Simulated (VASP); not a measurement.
NaH:

```xyz
2
Lattice="0.0000 1.9856 1.9856 1.9856 0.0000 1.9856 1.9856 1.9856 0.0000" Properties=species:S:1:pos:R:3 pbc="T T T"
Na    0.0000    0.0000    0.0000
H     1.9856    1.9856    1.9856
```

```yaml
Program: VASP 6.6.1
Task: relaxation of cell and atoms
Functional: PBEsol
Potentials_or_basis: VASP PAW PBE potentials, release 64 (Na_sv, H)
Cutoff: 1130 eV
k_mesh: 10 × 10 × 10
Occupations: fermi-dirac, width 0.03 eV
Spin: no spin polarisation
```

At the start: pressure 38.9 GPa; volume 7.83 Å³/atom.

Question: How do energy, volume and symmetry change on relaxing?

Answer: Over 6 steps the energy falls by 444.6 meV/atom and the volume is 13.82 Å³/atom (+76.5 %); space group Fm-3m (No. 225, to 0.1 Å) before and after.

Step by step:
```csv
step,energy change (eV),largest force (eV/Å),pressure (GPa),volume (Å³)
1,0.0000,0.0000,38.94,15.66
2,-0.6790,0.0000,11.99,20.38
3,-0.8490,0.0000,4.01,24.01
4,-0.8238,0.0000,-4.13,32.52
5,-0.8891,0.0000,0.15,27.35
6,-0.8891,0.0000,-0.10,27.63
```

Final structure:
```xyz
2
Lattice="0.0000 2.3995 2.3995 2.3995 0.0000 2.3995 2.3995 2.3995 0.0000" Properties=species:S:1:pos:R:3 pbc="T T T"
Na    2.3995    0.0000    2.3995
H     2.3995    2.3995    2.3995
```

Caveat: the volume moved by over 15 % at a fixed basis, so the end points are rough; the structure was generated, so it needn't be the stable form of NaH; the PAW data sets were made with another functional, which shifts forces and pressure a little.

Time and hardware: the PBEsol cell relaxation behind this (2 atoms in its input) took 69 s of wall time on one MPI rank of Intel Xeon Platinum 8488C (Sapphire Rapids). The command was `mpirun -np 1 vasp_std > vasp.out`. The host was shared, so the time is rough.
